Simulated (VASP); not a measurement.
Here is a VASP 6.6.1 calculation.

Contents of INCAR:

```
SYSTEM = Al3Sb2P
PREC = Accurate ; ENCUT = 520
EDIFF = 1E-7 ; ISMEAR = 0
SIGMA = 0.1 ; LREAL = .False.
LASPH = .True. ; NELM = 60
ALGO = Normal ; ISIF = 2
LWAVE = .False. ; LCHARG = .True.
GGA = PE ; LELF = .True.
LVHAR = .True. ; NBANDS = 21
```

File KPOINTS:

```
Automatic mesh
0
Gamma
  10 10 6
  0 0 0
```

POSCAR

```
Al3Sb2P
1.0
    4.0782979001      0.0000000000      0.0000000000
    0.0000000000      4.0782979001      0.0000000000
    0.0000000000      0.0000000000      8.5986277610
Al Sb P
3 2 1
Direct
    0.5000000000      0.0000000000      1.0160244852
    0.0000000000      0.5000000000      1.0160244852
    0.0000000000      0.0000000000      0.2155559978
    0.5000000000      0.5000000000      0.3732975594
    0.0000000000      0.0000000000      0.5263245304
    0.5000000000      0.5000000000      0.8527729721
```

Potentials or basis: VASP PAW PBE potentials, release 64 (Al, Sb, P).

Run with:

```bash
$ cat potpaw_PBE.64/Al/POTCAR potpaw_PBE.64/Sb/POTCAR potpaw_PBE.64/P/POTCAR > POTCAR
$ mpirun -np 1 vasp_std > vasp.out
```

Problem. Predict the band gap on the k mesh.

Solution. Zero (bands 12 and 13 overlap by 1.95 eV).

Problem. What does it give for the largest force?

Solution. 0.030 eV/Å.

Problem. Estimate the pressure.

Solution. 0.0 GPa.

Stress tensor (GPa, compression positive):
```
-0.04  0.00  0.00
 0.00 -0.04  0.00
 0.00  0.00  0.04
```

Caveat: spin-orbit coupling is left out, which moves the levels of the heavy elements.

Time and hardware: the PBE single point behind this (6 atoms in its input) took 6.9 min on one MPI rank of Intel Xeon 8259CL. The host was shared, so the time is rough.
